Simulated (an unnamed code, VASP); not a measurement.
Two plane-wave programs on NaCaOF

```
Ca O Na F
1.0
     3.41584    0.00000    0.00000
     0.00000    3.41584    0.00000
     0.00000    0.00000    9.44082
Ca O Na F
2 2 2 2
Direct
  0.00000 0.00000 0.00280
  0.50000 0.50000 0.25304
  0.50000 0.50000 0.00362
  0.00000 0.00000 0.25222
  0.00000 0.00000 0.50420
  0.50000 0.50000 0.75165
  0.50000 0.50000 0.50724
  0.00000 0.00000 0.74860
```

Alike in both runs: functional PBE; k mesh 8 × 8 × 4; occupations gaussian, width 0.03 eV; no spin polarisation.

The unnamed code relaxed the structure, and its values are those at the end. VASP's run is a single point on that final structure, the one shown.

|  | VASP | unnamed code |
| --- | --- | --- |
| version | VASP 6.6.1 | unnamed code |
| potentials or method | VASP PAW PBE potentials, release 64 (Ca_sv, O, Na_pv, F), cutoff 520 eV | scalar-relativistic, plane waves, PAW |
| valence electrons in the cell | 60 | 64 |

The unnamed code gave:

| Item | Value |
| --- | --- |
| gap on the k mesh at the Fermi level (eV) | 3.42 |
| least direct gap on the mesh (eV) | 3.42 |
| rms of the force components (eV/Å) | 0.002 |

**Question.** What did VASP give for the same quantities?

**Answer.** gap on the k mesh at the Fermi level (eV): 3.40; least direct gap on the mesh (eV): 3.40; rms of the force components (eV/Å): 0.010.

VASP's potentials hold 60 valence electrons a cell and the unnamed code's 64, so a difference there can come from the potentials and not from the codes.

Time and hardware:

|  | unnamed code | VASP |
| --- | --- | --- |
| wall time | 15 s | not given |
| run on | 2 threads | 1 core |
| processor | AMD EPYC 7R13 (Zen 3) | Intel Xeon Platinum 8259CL (Skylake/Cascade Lake) |
| launch command | `dft run input.yaml --threads 2 --pin off --max-ram 22528MiB --backend cpu --events-out ev --progress --plain --runs-dir out` | `mpirun -np 1 vasp_std > vasp.out` |

Each run was timed once on a shared host, so it is rough. The unnamed code's time covers its whole relaxation, of 5 steps. The unnamed code was a development build. These times show the scale of the cost.
